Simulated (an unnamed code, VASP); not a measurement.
Two plane-wave programs on SnSb2

```xyz
6
Lattice="6.3996 0.0000 0.0000 0.0000 6.3996 0.0000 0.0000 0.0000 6.3996" Properties=species:S:1:pos:R:3 pbc="T T T"
Sn    0.0000    0.0000    0.0000
Sn    3.1998    3.1998    3.1998
Sb    1.5999    1.5999    1.5999
Sb    1.5999    4.7997    4.7997
Sb    4.7997    4.7997    1.5999
Sb    4.7997    1.5999    4.7997
```

Alike in both runs: functional r2SCAN; k mesh 6 × 6 × 6; occupations gaussian, width 0.1 eV; no spin polarisation.

The unnamed code relaxed the structure, and its values are those at the end. VASP's run is a single point on that final structure, the one shown.

|  | VASP | unnamed code |
| --- | --- | --- |
| version | VASP 6.6.1 | unnamed code |
| potentials or method | VASP PAW PBE potentials, release 64 (Sn_d, Sb) | scalar-relativistic, plane waves, PAW |
| plane-wave cutoff (eV) | 520 | 500 |
| valence electrons in the cell | 48 | 88 |

```csv
,VASP,unnamed code,unnamed code less VASP
gap on the k mesh at the Fermi level (eV),none,none,-
pressure (GPa),0.0,0.0,-0.01
```

VASP's potentials were made for PBE, not for r2SCAN. A gap of «none» marks a metal or a gap that the smearing closes. With one functional, cell and mesh, what is left measures potentials, basis and numerics. VASP's potentials hold 48 valence electrons a cell and the unnamed code's 88, so a difference there can come from the potentials and not from the codes.

Neither program's run includes spin-orbit coupling.

Cost of the runs:

|  | unnamed code | VASP |
| --- | --- | --- |
| wall time | 129 s | not given |
| run on | 1 thread | 1 core |
| processor | Arm Neoverse V1 | Intel Xeon 6975P-C (Granite Rapids) |
| launch command | `dft run input.yaml --threads 1 --pin off --max-ram 2560MiB --backend cpu --events-out ev --progress --plain --runs-dir out` | `mpirun -np 1 vasp_std > vasp.out` |

Each time is that of a single run on a host shared with other jobs, which can slow it. The unnamed code's time covers its whole relaxation, of 3 steps. The unnamed code was a development build.
